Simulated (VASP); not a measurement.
A run of VASP 6.6.1:

The input INCAR:

```
PREC = Accurate
ENCUT = 520
EDIFF = 1E-6
ISMEAR = 0
SIGMA = 0.1
LREAL = False
LASPH = True
NELM = 100
ALGO = Normal
ISIF = 2
LWAVE = False
LCHARG = False
GGA = PE
NBANDS = 8
```

File KPOINTS:

```
Automatic mesh
0
Gamma
  14 14 42
```

POSCAR

```
C
1.0
    2.2160917266     -3.7983684363      0.0883985804
    2.2160917266      3.7983684363      0.0883985804
   -0.2132425622      0.0000000000      1.2644341630
C
1
Direct
    0.5000000000      0.5000000000      0.5000000000
```

Potentials or basis: VASP PAW PBE potentials, release 64 (C).

Command:

```bash
$ cat potpaw_PBE.64/C/POTCAR > POTCAR
$ mpirun -np 1 vasp_std > vasp.out
```

Hardware: 1 thread of AMD EPYC 9R45 96-Core Processor (Zen 5) (shared host).

How long does it take, and how much memory?

Run time: 2.6 min on 1 thread of AMD EPYC 9R45 96-Core Processor (Zen 5), on a shared host, peak memory 0.37 GiB. Counts: scf iterations 12, k points 2214.
